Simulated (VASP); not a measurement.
# NbTe8Mo3 (P-6m2) in VASP: single point with PBE

Aim: the single point of NbTe8Mo3 with PBE.

All numbers are computed with VASP 6.6.1; they aren't measurements. Logs are shortened: lines on timing, memory, paths and dates and some standing lists are left out, and cuts for length are marked.

## (1) The cell of the first run

It takes space group P-6m2 (No. 187, hexagonal). The conventional cell has a = 3.590 Å, b = 3.590 Å, c = 29.991 Å, α = 90.00°, β = 90.00°, γ = 120.00°. Nb (site symmetry -6m2) has 6 Te at 2.80 Å and 6 Nb at 3.59 Å within 3.7 Å. Within 3.6 Å of Te (site symmetry 3m) lie 3 Mo at 2.74 Å and 7 Te at 3.59 Å. Within 3.8 Å of Te (site symmetry 3m) lie 3 Nb at 2.80 Å and 7 Te at 3.59 to 3.76 Å. Te (site symmetry 3m) has 3 Mo at 2.74 Å and 7 Te at 3.59 Å within 3.6 Å. Within 3.6 Å of Te (site symmetry 3m) lie 3 Mo at 2.74 Å and 7 Te at 3.59 Å. Within 3.6 Å of Mo (site symmetry 3m) lie 6 Te at 2.74 Å and 6 Mo at 3.59 Å. Mo (site symmetry -6m2) has 6 Te at 2.74 Å and 6 Mo at 3.59 Å within 3.6 Å.

## (2) Single point, PBE, collinear spin

Input file INCAR:

```
SYSTEM = NbTe8Mo3
ALGO = Normal ; EDIFF = 1E-6
ENCUT = 520 ; GGA = PE
ISIF = 2 ; ISMEAR = 0
ISPIN = 2 ; LASPH = .True.
LCHARG = .False. ; LMAXMIX = 4
LORBIT = 11 ; LREAL = .False.
LWAVE = .False. ; MAGMOM = 1 0 0 0 0 0 0 0 0 1 1 1
NBANDS = 68 ; NELM = 150
PREC = Accurate ; SIGMA = 0.1
```

Input file KPOINTS:

```
k-points
0
Gamma
  6 6 1
  0 0 0
```

Input file POSCAR:

```
NbTe8Mo3
1.0
    3.5900392681      0.0000000000      0.0000000000
   -1.7950196340      3.1090652067      0.0000000000
    0.0000000000      0.0000000000     29.9914325344
Nb Te Mo
1 8 3
Direct
    0.6666666667      0.3333333333      0.5000000000
    0.3333333333      0.6666666667      0.9401128760
    0.3333333333      0.6666666667      0.4372804395
    0.6666666667      0.3333333333      0.6890221422
    0.6666666667      0.3333333333      0.1912071227
    0.3333333333      0.6666666667      0.0598871240
    0.3333333333      0.6666666667      0.5627195605
    0.6666666667      0.3333333333      0.8087928773
    0.6666666667      0.3333333333      0.3109778578
    0.3333333333      0.6666666667      0.7488935892
    0.3333333333      0.6666666667      0.2511064108
    0.6666666667      0.3333333333      0.0000000000
```

Potentials or basis: VASP PAW PBE potentials, release 64 (Nb_sv, Te, Mo_sv).

Command:

```bash
cat potpaw_PBE.64/Nb_sv/POTCAR potpaw_PBE.64/Te/POTCAR potpaw_PBE.64/Mo_sv/POTCAR > POTCAR
mpirun -np 1 vasp_std > vasp.out
```

OUTCAR:

```text
SYSTEM = NbTe8Mo3
   EDIFF = 1E-6
   ENCUT = 520
   GGA = PE
   ISIF = 2
   ISMEAR = 0
   ISPIN = 2
   LASPH = .True.
   LORBIT = 11
   LREAL = .False.
   NELM = 150
   PREC = Accurate

 ion  position               nearest neighbor table
   1  0.667  0.333  0.500-   3 2.80   7 2.80   3 2.80   7 2.80   3 2.80   7 2.80
   2  0.333  0.667  0.940-  12 2.74  12 2.74  12 2.74   6 3.59
   3  0.333  0.667  0.437-   1 2.80   1 2.80   1 2.80
   4  0.667  0.333  0.689-  10 2.74  10 2.74  10 2.74   8 3.59
   5  0.667  0.333  0.191-  11 2.74  11 2.74  11 2.74   9 3.59
   6  0.333  0.667  0.060-  12 2.74  12 2.74  12 2.74   2 3.59
   7  0.333  0.667  0.563-   1 2.80   1 2.80   1 2.80
   8  0.667  0.333  0.809-  10 2.74  10 2.74  10 2.74   4 3.59
   9  0.667  0.333  0.311-  11 2.74  11 2.74  11 2.74   5 3.59
  10  0.333  0.667  0.749-   4 2.74   4 2.74   4 2.74   8 2.74   8 2.74   8 2.74
  11  0.333  0.667  0.251-   9 2.74   9 2.74   9 2.74   5 2.74   5 2.74   5 2.74
  12  0.667  0.333  0.000-   2 2.74   6 2.74   2 2.74   6 2.74   2 2.74   6 2.74

  LATTYP: Found a hexagonal cell.
 ALAT       =     3.5900392681
 C/A-ratio  =     8.3540681020

  Lattice vectors:

 A1 = (   3.5900392681,   0.0000000000,   0.0000000000)
 A2 = (  -1.7950196340,   3.1090652067,   0.0000000000)
 A3 = (   0.0000000000,   0.0000000000,  29.9914325344)

Analysis of symmetry for initial positions (statically):
=====================================================================
 Subroutine PRICEL returns:
 Original cell was already a primitive cell.

 Routine SETGRP: Setting up the symmetry group for a
 hexagonal supercell.

 Subroutine GETGRP returns: Found 12 space group operations
 (whereof 12 operations were pure point group operations)
 out of a pool of 24 trial point group operations.

The static configuration has the point symmetry D_3h.

Analysis of symmetry for dynamics (positions and initial velocities):
=====================================================================
 Subroutine PRICEL returns:
 Original cell was already a primitive cell.

 Routine SETGRP: Setting up the symmetry group for a
 hexagonal supercell.

 Subroutine GETGRP returns: Found 12 space group operations
 (whereof 12 operations were pure point group operations)
 out of a pool of 24 trial point group operations.

The dynamic configuration has the point symmetry D_3h.

Analysis of structural, dynamic, and magnetic symmetry:
=====================================================================
 Subroutine PRICEL returns:
 Original cell was already a primitive cell.

 Routine SETGRP: Setting up the symmetry group for a
 hexagonal supercell.

 Subroutine GETGRP returns: Found 12 space group operations
 (whereof 12 operations were pure point group operations)
 out of a pool of 24 trial point group operations.

The overall configuration has the point symmetry D_3h.

 Subroutine INISYM returns: Found 12 space group operations
 (whereof 12 operations are pure point group operations),
 and found     1 'primitive' translations

----------------------------------------------------------------------------------------

                                     Primitive cell

  volume of cell :     334.7544

  direct lattice vectors                    reciprocal lattice vectors
     3.590039268  0.000000000  0.000000000     0.278548485  0.160820043  0.000000000
    -1.795019634  3.109065207  0.000000000     0.000000000  0.321640086  0.000000000
     0.000000000  0.000000000 29.991432534     0.000000000  0.000000000  0.033342855

  length of vectors
     3.590039268  3.590039268 29.991432534     0.321640086  0.321640086  0.033342855

  position of ions in fractional coordinates (direct lattice)
     0.666666667  0.333333333  0.500000000
     0.333333333  0.666666667  0.940112876
     0.333333333  0.666666667  0.437280440
     0.666666667  0.333333333  0.689022142
     0.666666667  0.333333333  0.191207123
     0.333333333  0.666666667  0.059887124
     0.333333333  0.666666667  0.562719560
     0.666666667  0.333333333  0.808792877
     0.666666667  0.333333333  0.310977858
     0.333333333  0.666666667  0.748893589
     0.333333333  0.666666667  0.251106411
     0.666666667  0.333333333  0.000000000

[... 66 lines left out ...]
   ENCUT  =  520.0 eV  38.22 Ry    6.18 a.u.   6.68  6.68 55.76*2*pi/ulx,y,z
   NELM   =    150;   NELMIN=  2; NELMDL= -5     # of ELM steps
   EDIFF  = 0.1E-05   stopping-criterion for ELM
   LREAL  =      F    real-space projection
   EDIFFG = 0.1E-04   stopping-criterion for IOM
   NSW    =      0    number of steps for IOM
   IBRION =     -1    ionic relax: 0-MD 1-quasi-New 2-CG
   NFREE  =      0    steps in history (QN), initial steepest desc. (CG)
   ISIF   =      2    stress and relaxation
   ISYM   =      2    0-nonsym 1-usesym 2-fastsym
   POTIM  = 0.5000    time-step for ionic-motion
   TEBEG  =    0.0;   TEEND  =   0.0 temperature during run
   PSTRESS=    0.0 pullay stress
   NELECT =     103.0000    total number of electrons
   NUPDOWN=      -1.0000    fix difference up-down
   EMIN   =  10.00;   EMAX   =-10.00  energy-range for DOS
   EFERMI =   0.00;   METHOD = LEGACY
   ISMEAR =     0;   SIGMA  =   0.10  broadening in eV -4-tet -1-fermi 0-gaus
   EFERMI_NEDOS =   21; number of points for ismear=-14 and -15
   IALGO  =     38    algorithm
   IMIX   =      4    mixing-type and parameters
     AMIX     =   0.40;   BMIX     =  1.00
     AMIX_MAG =   1.60;   BMIX_MAG =  1.00
  volume/ion in A,a.u.               =      27.90       188.25
  Fermi-wavevector in a.u.,A,eV,Ry     =   1.105211  2.088546 16.619396  1.221491
  Thomas-Fermi vector in A             =   2.241695
   LORBIT       =     11    0 simple, 1 ext, 2 COOP (PROOUT), +10 PAW based schemes
   GGA     = PE    functional components
   LHFCALC =     F    Hartree Fock is set to
   AEXX    =    0.0000 exact exchange contribution
   IVDW    =     0    specifies the selected vdW correction
   LEPSILON=     F    determine dielectric tensor
   LRPA    =     F    only Hartree local field effects (RPA)
 spin polarized calculation
 Gauss-broadening in eV      SIGMA  =   0.10
  energy-cutoff  :      520.00
  volume of cell :      334.75
 maximum number of plane-waves:      9051
 NGX is ok and might be reduce to    28

 number of electron     102.9999999 magnetization       0.4444199

 Free energy of the ion-electron system (eV)
  ---------------------------------------------------
  ext. energy  EPLUGINS =         0.00000000
  ---------------------------------------------------
  free energy    TOTEN  =       -71.86938190 eV

  energy without entropy =      -71.85312818  energy(sigma->0) =      -71.86125504

 E-fermi :   6.8184     XC(G=0):  -9.7989

 val. band max:        6.7112217470   @ k =   0.1667  -0.0000   0.0000
 cond. band min:       6.8255398179   @ k =   0.3333   0.1667   0.0000
 fundamental gap:      0.1143180710
 Fermi energy:         6.8184405242

 spin component 1

 k-point     1 :       0.0000    0.0000    0.0000
  band No.  band energies     occupation
      1     -54.0655      1.00000
      2     -54.0495      1.00000
      3     -54.0495      1.00000
      4     -48.1524      1.00000
      5     -28.1944      1.00000
      6     -28.1790      1.00000
[... 451 lines left out ...]
     62       9.0730      0.00000
     63       9.1805      0.00000
 Fermi energy:         6.8184405242

 spin component 2

 k-point     1 :       0.0000    0.0000    0.0000
  band No.  band energies     occupation
      1     -54.0656      1.00000
      2     -54.0492      1.00000
      3     -54.0492      1.00000
      4     -47.9677      1.00000
      5     -28.1945      1.00000
      6     -28.1790      1.00000
[... 451 lines left out ...]
     62       9.0741      0.00000
     63       9.2530      0.00000
 [bands above 63 left out]

------------------------ aborting loop because EDIFF is reached ----------------------------------------

  FORCE on cell =-STRESS in cart. coord.  units (eV):
  Direction    XX          YY          ZZ          XY          YZ          ZX
  --------------------------------------------------------------------------------------
  -------------------------------------------------------------------------------------
  Total       -0.0752243     -0.0752243      0.1934975     -0.0000000      0.0000000     -0.0000000
  in kB       -0.3600330     -0.3600330      0.9261038     -0.0000000      0.0000000     -0.0000000
  external PRESSURE =       0.0686792 kB  Pullay stress =       0.0000000 kB

 VOLUME and BASIS-vectors are now :
 -----------------------------------------------------------------------------
  energy-cutoff  :      520.00
  volume of cell :      334.75
      direct lattice vectors                 reciprocal lattice vectors
     3.590039268  0.000000000  0.000000000     0.278548485  0.160820043  0.000000000
    -1.795019634  3.109065207  0.000000000     0.000000000  0.321640086  0.000000000
     0.000000000  0.000000000 29.991432534     0.000000000  0.000000000  0.033342855

 POSITION                                       TOTAL-FORCE (eV/Angst)
 -----------------------------------------------------------------------------------
      1.79502      1.03636     14.99572         0.000000     -0.000000      0.000000
     -0.00000      2.07271     28.19533        -0.000000      0.000000     -0.014026
     -0.00000      2.07271     13.11467         0.000000      0.000000     -0.008363
      1.79502      1.03636     20.66476         0.000000      0.000000     -0.015631
      1.79502      1.03636      5.73458         0.000000      0.000000     -0.011576
     -0.00000      2.07271      1.79610         0.000000      0.000000      0.014026
     -0.00000      2.07271     16.87677         0.000000      0.000000      0.008363
      1.79502      1.03636     24.25686        -0.000000      0.000000      0.011576
      1.79502      1.03636      9.32667         0.000000      0.000000      0.015631
     -0.00000      2.07271     22.46039        -0.000000     -0.000000      0.000742
     -0.00000      2.07271      7.53104        -0.000000      0.000000     -0.000742
      1.79502      1.03636      0.00000        -0.000000      0.000000      0.000000
 -----------------------------------------------------------------------------------
    total drift:                               -0.000000      0.000000     -0.000000

  FREE ENERGIE OF THE ION-ELECTRON SYSTEM (eV)
  ---------------------------------------------------
  free  energy   TOTEN  =       -71.8693819042 eV

  energy  without entropy=      -71.8531281822  energy(sigma->0) =      -71.86125504

 total charge

# of ion       s       p       d       tot
------------------------------------------
    1        2.144   6.002   2.449  10.595
    2        1.384   1.967   0.057   3.408
    3        1.382   1.998   0.052   3.431
    4        1.385   1.963   0.058   3.406
    5        1.384   1.967   0.057   3.408
    6        1.384   1.967   0.057   3.408
    7        1.382   1.998   0.052   3.431
    8        1.384   1.967   0.057   3.408
    9        1.385   1.963   0.058   3.406
   10        2.249   6.137   3.945  12.331
   11        2.249   6.137   3.945  12.331
   12        2.249   6.137   3.945  12.331
--------------------------------------------------
tot         19.964  40.200  14.730  74.895

 magnetization (x)

# of ion       s       p       d       tot
------------------------------------------
    1        0.004   0.003   0.271   0.278
    2        0.000   0.000   0.000   0.000
    3        0.001   0.005   0.002   0.007
    4        0.000   0.002   0.000   0.002
    5        0.000   0.000   0.000   0.000
    6        0.000   0.000   0.000   0.000
    7        0.001   0.005   0.002   0.007
    8        0.000   0.000   0.000   0.000
    9        0.000   0.002   0.000   0.002
   10        0.000   0.000   0.000   0.000
   11        0.000   0.000   0.000   0.000
   12        0.000  -0.000   0.000   0.000
--------------------------------------------------
tot          0.006   0.017   0.276   0.299
```

Run time: 13 min. Hardware: 1 thread of Intel Xeon Platinum 8488C (Sapphire Rapids), shared host; peak memory 0.68 GiB.

What came out:

```
Free energy                                           : -71.8694 eV
Pressure                                              : 0.0 GPa
Largest force                                         : 0.016 eV/Å
Net moment                                            : 0.44 μB per cell
Site moments                                          : Nb +0.28; Te +0.00, +0.01 (each value once); Mo +0.00 μB
Valence electrons inside the program's atomic spheres : Nb 10.60; Te 3.41, 3.43 (each value once); Mo 12.33
```

Forces on the atoms (eV/Å):
```
Nb   0.000  0.000  0.000
Te   0.000  0.000 -0.014
Te   0.000  0.000 -0.008
Te   0.000  0.000 -0.016
Te   0.000  0.000 -0.012
Te   0.000  0.000  0.014
Te   0.000  0.000  0.008
Te   0.000  0.000  0.012
Te   0.000  0.000  0.016
Mo   0.000  0.000  0.001
Mo   0.000  0.000 -0.001
Mo   0.000  0.000  0.000
```

Levels at points of the mesh, in eV from the Fermi level:
Spin up:
```
           k point  band 50  band 51  band 52  band 53  band 54  band 55
(0.00, 0.00, 0.00)    -0.23    -0.20     0.15     2.76     2.76     2.78
(0.50, 0.00, 0.00)    -0.56    -0.54    -0.14     1.14     1.16     1.17
```
Spin down:
```
           k point  band 48  band 49  band 50  band 51  band 52  band 53  band 54  band 55
(0.00, 0.00, 0.00)    -0.23    -0.20    -0.20    -0.20     0.40     2.76     2.76     2.78
(0.50, 0.00, 0.00)    -0.61    -0.56    -0.54    -0.31    -0.11     1.14     1.16     1.17
```

Caveat: spin-orbit coupling is left out, which moves the levels of the heavy elements; this functional lacks dispersion, which binds layers or chains, so the pressure and a relaxed spacing across them are unreliable.
